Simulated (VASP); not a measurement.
**Ga3BAs4: single point with PBE**

Crystal: Ga3BAs4.

```
Ga B As
1.0
     4.71583    0.00000    0.00000
    -2.35792    4.08403    0.00000
     0.00000    0.00000    8.10140
Ga B As
3 1 4
Direct
  0.33402 0.00000 0.00000
  0.00000 0.33402 0.00000
  0.66598 0.66598 0.00000
  0.00000 0.00000 0.50000
  0.33333 0.66667 0.66000
  0.33333 0.66667 0.34000
  0.66667 0.33333 0.34000
  0.66667 0.33333 0.66000
```

The cell was generated, and may not be a known phase.

```
Program                : VASP 6.6.1
Task                   : single point
Functional             : PBE
Potentials or basis    : VASP PAW PBE potentials, release 64 (Ga_d, B, As)
Cutoff                 : 500 eV
k mesh                 : 4 × 4 × 2
Occupations            : gaussian, width 0.2 eV
Spin                   : no spin polarisation
Dipole correction      : no
Further INCAR settings : ALGO = Normal; EDIFF = 1e-06; NBANDS = 41
```

```
Pressure               : 0.3 GPa
Largest force          : 0.025 eV/Å
Band gap on the k mesh : zero (bands 31 and 32 overlap by 1.64 eV)
```

Forces on the atoms (eV/Å):
```
Ga  -0.025  0.000  0.000
Ga   0.012 -0.021  0.000
Ga   0.012  0.021  0.000
B    0.000  0.000  0.000
As   0.000  0.000  0.022
As   0.000  0.000 -0.022
As   0.000  0.000 -0.022
As   0.000  0.000  0.022
```

Stress tensor (GPa, compression positive):
```
0.20 0.00 0.00
0.00 0.20 0.00
0.00 0.00 0.40
```

Levels at points of the mesh, in eV from the Fermi level:
| k point | band 28 | band 29 | band 30 | band 31 | band 32 | band 33 | band 34 | band 35 |
| --- | --- | --- | --- | --- | --- | --- | --- | --- |
| (0.00, 0.00, 0.00) | -2.25 | -2.25 | -2.14 | -0.88 | -0.88 | -0.30 | -0.30 | -0.22 |
| (0.50, 0.00, 0.00) | -2.59 | -1.34 | -1.02 | -0.08 | 0.23 | 0.80 | 1.88 | 2.63 |
| (0.00, 0.00, 0.50) | -2.10 | -1.11 | -1.11 | -0.97 | -0.85 | -0.55 | -0.03 | -0.03 |
| (0.50, 0.00, 0.50) | -1.88 | -1.68 | -0.31 | 0.76 | 1.22 | 1.82 | 2.28 | 2.67 |

It took 90 s on 1 thread of Intel Xeon 8481C, on a shared host, peak memory 0.27 GiB.

Caveat: the k points lie up to 0.39 Å⁻¹ apart, too coarse for converged energies and pressures of a metal.
